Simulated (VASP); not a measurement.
Set up this calculation in VASP 6.6.1, as the native input.

```yaml
Task: single point
Functional: PBEsol
Potentials_or_basis: VASP PAW PBE potentials, release 64 (Rh_pv)
Cutoff: 520 eV
k_mesh: 48 × 48 × 48
Occupations: gaussian, width 0.1 eV
Spin: no spin polarisation
Dipole_correction: no
Further_INCAR_settings: ALGO = Fast; EDIFF = 1e-07; NBANDS = 14
```

The structure of Rh lies in POSCAR:

```
Rh
1.0
    0.0000000000      1.8899810965      1.8899810965
    1.8899810965      0.0000000000      1.8899810965
    1.8899810965      1.8899810965      0.0000000000
Rh
1
Direct
    0.0000000000      0.0000000000      0.0000000000
```

These files were run (other wordings do the same):

INCAR

```
PREC = Accurate ; ENCUT = 520
EDIFF = 1E-7 ; ISMEAR = 0
SIGMA = 0.1 ; LREAL = F
LASPH = T ; NELM = 60
ALGO = Fast ; ISIF = 2
LWAVE = F ; LCHARG = F
GGA = PS ; NBANDS = 14
```

KPOINTS

```
Automatic mesh
0
Gamma
  48 48 48
```

Potentials or basis: VASP PAW PBE potentials, release 64 (Rh_pv).

Command:

```sh
$ cat potpaw_PBE.64/Rh_pv/POTCAR > POTCAR
$ mpirun -np 1 vasp_std > vasp.out
```

It gave:

- Pressure: -0.1 GPa
- Band gap on the k mesh: zero (an odd number of electrons rules out a gap without spin polarisation)

Caveat: the PAW data sets were made with another functional, which shifts forces and pressure a little.

Wall time 7.7 min on 1 thread of Oxide Virtual Turin-like Processor, on a shared host, peak memory 0.51 GiB.
